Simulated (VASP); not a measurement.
Wanted: the native input for a VASP 6.6.1 run.

```yaml
Task: single point
Functional: PBE
Potentials_or_basis: VASP PAW PBE potentials, release 64 (W_sv, Si)
Cutoff: 400 eV
k_mesh: 10 × 10 × 1
Occupations: gaussian, width 0.1 eV
Spin: no spin polarisation
Dipole_correction: yes
Further_INCAR_settings: ALGO = Normal; EDIFF = 1e-06; NBANDS = 31; NELMDL = -8
```

The structure of SiW3 lies in POSCAR:

```
SiW3
1.0
    2.7571643582      0.0000000000      0.0000000000
   -0.9190547861      2.5994794860      0.0000000000
    0.0000000000      0.0000000000     19.8562161274
W Si
3 1
Direct
    0.5000000000      0.5000000000      0.2014482505
    0.0000000000      0.0000000000      0.3111437109
    0.5000000000      0.5000000000      0.4208362799
    0.5000000000      0.6666666667      0.5443572169
```

These files were run (other wordings do the same):

INCAR

```
PREC     = Accurate       # precision mode
ENCUT    = 400            # plane-wave cutoff, eV
EDIFF    = 1E-6           # SCF threshold, eV
ISMEAR   = 0              # smearing method
SIGMA    = 0.1            # smearing width, eV
LREAL    = False          # projectors in reciprocal space
LASPH    = True           # aspherical terms in the spheres
NELM     = 120            # most SCF steps
ALGO     = Normal         # electronic algorithm
ISIF     = 2              # what is computed and relaxed
LWAVE    = False          # write WAVECAR
LCHARG   = False          # write CHGCAR
LDIPOL   = True         
IDIPOL   = 3            
DIPOL    = 0.5 0.5 0.369
GGA      = PE             # functional
NBANDS   = 31             # bands
GGA_COMPAT= False        
NELMDL   = -8
```

KPOINTS

```
Automatic mesh
0
Gamma
  10 10 1
```

Potentials or basis: VASP PAW PBE potentials, release 64 (W_sv, Si).

Command:

```bash
$ cat potpaw_PBE.64/W_sv/POTCAR potpaw_PBE.64/Si/POTCAR > POTCAR
$ mpirun -np 1 vasp_std > vasp.out
```

It gave:

* Largest force: 0.940 eV/Å
* Band gap on the k mesh: zero (bands 23 and 24 overlap by 1.25 eV)

Caveat: spin-orbit coupling is left out, which moves the levels of the heavy elements.

Run time: 4.7 min on 1 thread of Intel Xeon 8481C, on a shared host, peak memory 0.27 GiB.
